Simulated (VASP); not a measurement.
# KBa2B2O6 (P1) in VASP: a series of runs, part 2 of 2

VASP 6.6.1. Earlier steps stand in the parts before.

## 5. Molecular dynamics, PBE

INCAR

```
SYSTEM = KBa2B2O6
  PREC = Accurate
  ENCUT = 520
  EDIFF = 1E-5
  ISMEAR = -1
  SIGMA = 0.05
  LREAL = .FALSE.
  LASPH = .TRUE.
  NELM = 100
  ALGO = Normal
  ISIF = 2
  LWAVE = .FALSE.
  LCHARG = .FALSE.
  GGA = PE
  IBRION = 0
  NSW = 30
  POTIM = 1.0
  TEBEG = 2000.0
  TEEND = 2000.0
  ISYM = 0
  NELMIN = 4
  RANDOM_SEED = 989005 0 0
  MDALGO = 1
  ANDERSEN_PROB = 0.0
```

KPOINTS

```
Automatic mesh
0
G
  3 3 3
  0 0 0
```

POSCAR

```
KBa2B2O6
1.0
    0.1054280000      5.6193790000     -0.0487150000
    5.0341700000     -2.7161790000      0.0293350000
   -1.6033500000      2.8312070000     -5.9345130000
O Ba B K
6 2 2 1
Direct
    0.2712980000      0.3835420000      0.8361460000
    0.7035740000      0.6100610000      0.1961600000
    0.3089150000      0.7652660000      0.7259770000
    0.2277520000      0.2172680000      0.2918640000
    0.6959090000      0.2289260000      0.2481570000
    0.7251020000      0.7467550000      0.7341580000
    0.2224120000      0.7256440000      0.2986150000
    0.7874890000      0.2580040000      0.6822940000
    0.4371230000      0.6316720000      0.7436430000
    0.5530440000      0.3688960000      0.2605900000
    0.0277320000      0.0125600000      0.9951830000
```

Potentials or basis: VASP PAW PBE potentials, release 64 (O, Ba_sv, B, K_sv).

Launch:

```sh
cat potpaw_PBE.64/O/POTCAR potpaw_PBE.64/Ba_sv/POTCAR potpaw_PBE.64/B/POTCAR potpaw_PBE.64/K_sv/POTCAR > POTCAR
mpirun -np 1 vasp_std > vasp.out
```

OUTCAR:

```text
SYSTEM = KBa2B2O6
   PREC = Accurate
   ENCUT = 520
   EDIFF = 1E-5
   ISMEAR = -1
   LREAL = .FALSE.
   LASPH = .TRUE.
   NELM = 100
   ISIF = 2
   GGA = PE
   IBRION = 0
   NSW = 30
   POTIM = 1.0
   TEBEG = 2000.0
   ISYM = 0
   NELMIN = 4

 ion  position               nearest neighbor table
   1  0.271  0.384  0.836-   9 1.52  11 2.35   7 2.90   8 2.96   8 3.00
   2  0.704  0.610  0.196-  10 1.39  11 2.67   7 2.81   7 3.00   8 3.18
   3  0.309  0.765  0.726-   9 1.33  11 2.31   8 2.89   7 3.03   8 3.05
   4  0.228  0.217  0.292-  10 1.58  11 2.33   8 2.77   7 2.82   7 2.90
   5  0.696  0.229  0.248-  10 1.33  11 2.37   7 2.92   7 3.05   8 3.12
   6  0.725  0.747  0.734-   9 1.42  11 2.51   8 2.84   8 2.93   7 3.10
   7  0.222  0.726  0.299-   2 2.81   4 2.82   1 2.90   4 2.90   5 2.92   2 3.00   3 3.03   5 3.05
                             6 3.10  10 3.21   9 3.31  10 3.34  10 3.43  11 3.60   8 3.77  11 3.80
   8  0.787  0.258  0.682-   4 2.77   6 2.84   3 2.89   6 2.93   1 2.96   1 3.00   3 3.05   5 3.12
                             2 3.18   9 3.31   9 3.33   9 3.39  10 3.44  11 3.74   7 3.77  11 3.81
   9  0.437  0.632  0.744-   3 1.33   6 1.42   1 1.52   8 3.31   7 3.31   8 3.33   8 3.39
  10  0.553  0.369  0.261-   5 1.33   2 1.39   4 1.58   7 3.21   7 3.34   7 3.43   8 3.44
  11  0.028  0.013  0.995-   3 2.31   4 2.33   1 2.35   5 2.37   6 2.51   2 2.67   7 3.60   8 3.74
                             7 3.80   8 3.81   8 3.86   7 3.94   8 4.06   7 4.13

[... 161 lines left out ...]
  Total       -1.8955935      0.2872396      3.7285345     -6.0323461      0.1210746     -2.5665601
  in kB      -17.9894891      2.7259500     35.3843951    -57.2479392      1.1490171    -24.3570702
  external PRESSURE =       6.7069520 kB  Pullay stress =       0.0000000 kB
[... 142 lines left out ...]
  ENERGY OF THE ELECTRON-ION-THERMOSTAT SYSTEM (eV)
  ---------------------------------------------------
% ion-electron   TOTEN  =       -72.614071  see above
  kinetic energy EKIN   =         2.309152
  kin. lattice  EKIN_LAT=         0.000000  (temperature 1786.43 K)
  nose potential ES     =         0.000000
  nose kinetic   EPS    =         0.000000
  ---------------------------------------------------
  total energy   ETOTAL =       -70.304918 eV

[... ionic steps 4 to 27 ...]

--------------------------------------- Ionic step       28  -------------------------------------------

 number of electron      71.0000003 magnetization

------------------------ aborting loop because EDIFF is reached ----------------------------------------
[... 105 lines left out ...]
--------------------------------------- Ionic step       30  -------------------------------------------

 number of electron      71.0000002 magnetization

 Free energy of the ion-electron system (eV)
  ---------------------------------------------------
  ext. energy  EPLUGINS =         0.00000000
  ---------------------------------------------------
  free energy    TOTEN  =       -72.78988016 eV

  energy without entropy =      -72.71955655  energy(sigma->0) =      -72.75471835

 E-fermi :   0.9522     XC(G=0):  -9.4608

 val. band max:        0.9521465338   @ k =   0.0000  -0.3333   0.3333
 cond. band min:       0.9619684653   @ k =  -0.3333  -0.0000   0.3333
 fundamental gap:      0.0098219315
 Fermi energy:         0.9522201791

 k-point     1 :       0.0000    0.0000    0.0000
  band No.  band energies     occupation
      1     -26.1224      2.00000
      2     -24.8899      2.00000
      3     -24.6849      2.00000
      4     -17.5311      2.00000
      5     -17.3520      2.00000
      6     -16.5191      2.00000
[... 663 lines left out ...]
  ENERGY OF THE ELECTRON-ION-THERMOSTAT SYSTEM (eV)
  ---------------------------------------------------
% ion-electron   TOTEN  =       -72.789880  see above
  kinetic energy EKIN   =         2.479847
  kin. lattice  EKIN_LAT=         0.000000  (temperature 1918.48 K)
  nose potential ES     =         0.000000
  nose kinetic   EPS    =         0.000000
  ---------------------------------------------------
  total energy   ETOTAL =       -70.310033 eV
```

CONTCAR:

```text
KBa2B2O6
   1.00000000000000
     0.1054280000000000    5.6193790000000003   -0.0487150000000000
     5.0341699999999996   -2.7161789999999999    0.0293350000000000
    -1.6033500000000001    2.8312070000000000   -5.9345129999999999
  O               Ba              B               K
     6     2     2     1
Direct
     0.3055281144975101    0.3596087978026729    0.7879615786101055
     0.6612198975080822    0.6111710889662977    0.2540822378114838
[... 21 lines left out ...]

           1
   1.00000000000000
  0.10000000E+01  0.00000000E+00  0.00000000E+00  0.00000000E+00
  0.30463238E+00  0.35780263E+00  0.78743659E+00
  0.66256378E+00  0.61027563E+00  0.25413836E+00
  0.27917509E+00  0.74051066E+00  0.73898864E+00
  0.25271845E+00  0.25980927E+00  0.29813361E+00
  0.62177823E+00  0.15639904E+00  0.27753098E+00
  0.71176190E+00  0.71654358E+00  0.66355359E+00
[... 25 lines left out ...]
  0.00000000E+00  0.00000000E+00  0.00000000E+00
  0.00000000E+00  0.00000000E+00  0.00000000E+00
```

Run time: 40 min. Hardware: 1 thread of Intel Xeon 6975P-C (Granite Rapids), shared host; peak memory 0.48 GiB.

Step by step:
```csv
step,potential energy change (eV),largest force (eV/Å),pressure (GPa),volume (Å³),temperature (K)
1,0.0000,4.1477,0.67,168.83,1960
2,0.1026,4.1640,1.06,168.83,1880
3,0.2233,4.3789,1.53,168.83,1786
4,0.3600,4.5553,2.09,168.83,1681
5,0.5042,4.6747,2.62,168.83,1570
6,0.6397,4.7534,3.10,168.83,1466
7,0.7441,5.5243,3.43,168.83,1386
8,0.7953,5.8912,3.59,168.83,1347
9,0.7808,5.7447,3.49,168.83,1358
10,0.7049,5.0976,3.24,168.83,1416
11,0.5871,4.4340,2.85,168.83,1506
12,0.4548,4.1556,2.49,168.83,1607
13,0.3352,3.7399,2.20,168.83,1698
14,0.2509,3.3918,2.11,168.83,1762
15,0.2212,3.0731,2.26,168.83,1785
16,0.2638,3.4084,2.74,168.83,1751
17,0.3924,4.4799,3.53,168.83,1651
18,0.6096,5.5620,4.61,168.83,1483
19,0.8944,6.5590,5.85,168.83,1265
20,1.1923,7.3313,7.13,168.83,1039
21,1.4213,8.7414,8.16,168.83,865
22,1.5037,9.4531,8.83,168.83,803
23,1.4104,9.0869,9.00,168.83,873
24,1.1798,7.7843,8.73,168.83,1047
25,0.8895,6.2415,8.22,168.83,1269
26,0.6098,6.0235,7.59,168.83,1484
27,0.3779,5.7594,6.93,168.83,1663
28,0.2043,5.1629,6.29,168.83,1798
29,0.0920,4.1192,5.73,168.83,1884
30,0.0475,4.3815,5.25,168.83,1918
```

Caveat: the k points lie up to 0.44 Å⁻¹ apart; spin-orbit coupling is left out, which moves the levels of the heavy elements.

## 6. The runs side by side

| task | cell | gap on the mesh (eV) | pressure (GPa) | largest force (eV/Å) |
| --- | --- | --- | --- | --- |
| single point | as given, atomic positions A | none | 3.7 | 3.47 |
| single point | as given, atomic positions B | none | 5.3 | 5.61 |
| single point | as given, atomic positions C | none | 1.3 | 3.78 |
| molecular dynamics | as given, atomic positions D | - | - | - |

Alike in all rows: level PBE; potentials or basis VASP PAW PBE potentials, release 64 (O, Ba_sv, B, K_sv); no spin polarisation; k mesh 3 × 3 × 3; cutoff (eV) 520; smearing fermi-dirac 0.05 eV.

Caveats: all runs use coarse meshes; spin-orbit coupling is left out, which moves the levels of the heavy elements; an odd number of electrons without spin polarisation forces a metal (at least some runs); a magnetic or distorted state may lie lower (at least some runs).

Absolute energies hang on the potentials; compare differences alone.

The gap in the log of VASP goes by the Fermi energy; the results here count the filled bands.